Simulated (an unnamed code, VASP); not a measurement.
# Si2As: VASP beside the unnamed code

```xyz
6
Lattice="5.1517 0.0000 0.0000 0.0000 6.3896 0.0000 0.0000 0.0000 3.5441" Properties=species:S:1:pos:R:3 pbc="T T T"
Si    0.8877    2.4242    0.0000
Si    4.2640    3.9654    0.0000
Si    3.4635    0.7706    1.7720
Si    1.6882    5.6191    1.7720
As    0.0000    0.0000    0.0000
As    2.5758    3.1948    1.7720
```

Alike in both runs: functional PBE; k mesh 4 × 4 × 6; occupations gaussian, width 0.1 eV; no spin polarisation.

The unnamed code relaxed the structure, and its values are those at the end. VASP's run is a single point on that final structure, the one shown.

```csv
,VASP,unnamed code
version,VASP 6.6.1,unnamed code
potentials or method,"VASP PAW PBE potentials, release 64 (Si, As)","scalar-relativistic, plane waves, PAW"
plane-wave cutoff (eV),520,420
valence electrons in the cell,26,46
```

|  | VASP | unnamed code | unnamed code less VASP |
| --- | --- | --- | --- |
| gap on the k mesh at the Fermi level (eV) | none | none | - |
| pressure (GPa) | 0.2 | 0.1 | -0.11 |
| rms of the force components (eV/Å) | 0.007 | 0.014 | +0.0064 |

A gap of «none» marks a metal or a gap that the smearing closes. The functional is the same, so the differences come from potentials, cutoffs and numerics. VASP's potentials hold 26 valence electrons a cell and the unnamed code's 46, so a difference there can come from the potentials and not from the codes.

How long it took:

- unnamed code: 57 s of wall time on 1 thread of an Arm Neoverse V1, started by `dft run input.yaml --threads 1 --pin off --max-ram 2560MiB --backend cpu --events-out ev --progress --plain --runs-dir out`.

Each time is that of a single run on a shared host, so it is rough. The unnamed code's time covers its whole relaxation, of 7 steps. The unnamed code was a development build.
